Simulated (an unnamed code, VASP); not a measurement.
This is a calculation of ZrN for the unnamed code.

File input.yaml:

```yaml
crystal:
  lattice:
    - [0.0, 2.3302666288, 2.3302666288]
    - [2.3302666288, 0.0, 2.3302666288]
    - [2.3302666288, 2.3302666288, 0.0]
  atoms:
    - { symbol: Zr, position: [0.5, 0.5, 0.5] }
    - { symbol: "N", position: [0.0, 0.0, 0.0] }
hamiltonian:
  xc: pbe
  pseudopotentials: { kind: paw, paw: { folder: soft_1 } }
kpoints:
  mp_grid: { grid: [10, 10, 10] }
scf:
  occupations: { method: fermi_dirac, width: 0.05 }
output:
  forces: true
  stress: true
  eigenvalues: true
```

Potentials or basis: unnamed-code PAW soft_1.

Launch:

```console
$ dft run input.yaml --threads 1 --pin off --max-ram 3584MiB --backend cpu --events-out ev --progress --plain --runs-dir out
```

Question: Set up the same calculation for VASP 6.6.1. Potentials there: VASP PAW PBE potentials, release 64 (Zr_sv, N).

Answer: As run (the cutoff follows the program's own potentials):

File INCAR:

```
PREC = Accurate ; ENCUT = 600
EDIFF = 1E-6 ; ISMEAR = -1
SIGMA = 0.05 ; LREAL = F
LASPH = T ; NELM = 120
ALGO = Normal ; ISIF = 2
LWAVE = F ; LCHARG = F
GGA = PE ; NBANDS = 16
GGA_COMPAT = F
```

Contents of KPOINTS:

```
regular mesh
0
Gamma
  10 10 10
```

Contents of POSCAR:

```
ZrN
1.0
    0.0000000000      2.3302666288      2.3302666288
    2.3302666288      0.0000000000      2.3302666288
    2.3302666288      2.3302666288      0.0000000000
Zr N
1 1
Direct
    0.5000000000      0.5000000000      0.5000000000
    0.0000000000      0.0000000000      0.0000000000
```

Potentials or basis: VASP PAW PBE potentials, release 64 (Zr_sv, N).

Command:

```bash
$ cat potpaw_PBE.64/Zr_sv/POTCAR potpaw_PBE.64/N/POTCAR > POTCAR
$ mpirun -np 1 vasp_std > vasp.out
```

Both were run:

|  | VASP | unnamed code | unnamed code less VASP |
| --- | --- | --- | --- |
| gap on the k mesh at the Fermi level (eV) | none | none | - |
| pressure (GPa) | -9.6 | -9.6 | -0.04 |

A gap of «none» marks a metal or a gap that the smearing closes.

Run times:

- unnamed code: 0.75 s of wall time on 1 thread of an Intel Xeon at 2.3 GHz, started by `dft run input.yaml --threads 1 --pin off --max-ram 3584MiB --backend cpu --events-out ev --progress --plain --runs-dir out`.

Each run was timed once on a host shared with other jobs, which can slow it. A time includes anything else that the run computed. The unnamed code was a development build.
